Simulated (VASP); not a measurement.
Input of a VASP 6.6.1 run:

The input INCAR:

```
SYSTEM = Sc3Te2
  ALGO = Fast
  EDIFF = 1E-6
  EDIFFG = -0.01
  ENCUT = 600
  GGA = PE
  IBRION = 2
  ISIF = 3
  ISMEAR = 0
  LASPH = .True.
  LCHARG = .False.
  LREAL = .False.
  LWAVE = .False.
  NELM = 60
  NSW = 100
  PREC = Accurate
  SIGMA = 0.1
```

Contents of KPOINTS:

```
k-points
0
Gamma
  12 12 6
  0 0 0
```

POSCAR

```
Sc3Te2
1.0
    4.9661163821      0.0000000000      0.0000000000
   -2.4830581910      4.3007829450      0.0000000000
    0.0000000000      0.0000000000      5.9739660574
Sc Te
3 2
Direct
    0.0000000000      0.0000000000      0.7632695176
    0.0000000000      0.0000000000      0.2367304824
    0.6666666667      0.3333333333      0.0000000000
    0.6666666667      0.3333333333      0.5000000000
    0.3333333333      0.6666666667      0.0000000000
```

Potentials or basis: VASP PAW PBE potentials, release 64 (Sc_sv, Te).

Command:

```sh
$ cat potpaw_PBE.64/Sc_sv/POTCAR potpaw_PBE.64/Te/POTCAR > POTCAR
$ mpirun -np 1 vasp_std > vasp.out
```

(1) Estimate the relaxed cell.

(2) What does it give for the relaxed volume?

Answers

(1) a = 4.958 Å, b = 4.958 Å, c = 6.002 Å, α = 90.00°, β = 90.00°, γ = 120.00°.

(2) 25.55 Å³/atom.

Time and hardware: the PBE cell relaxation behind this (5 atoms in its input) took 20 min of wall time on one MPI rank of virtual AMD Turin. The host was shared with other jobs, which can slow a run.
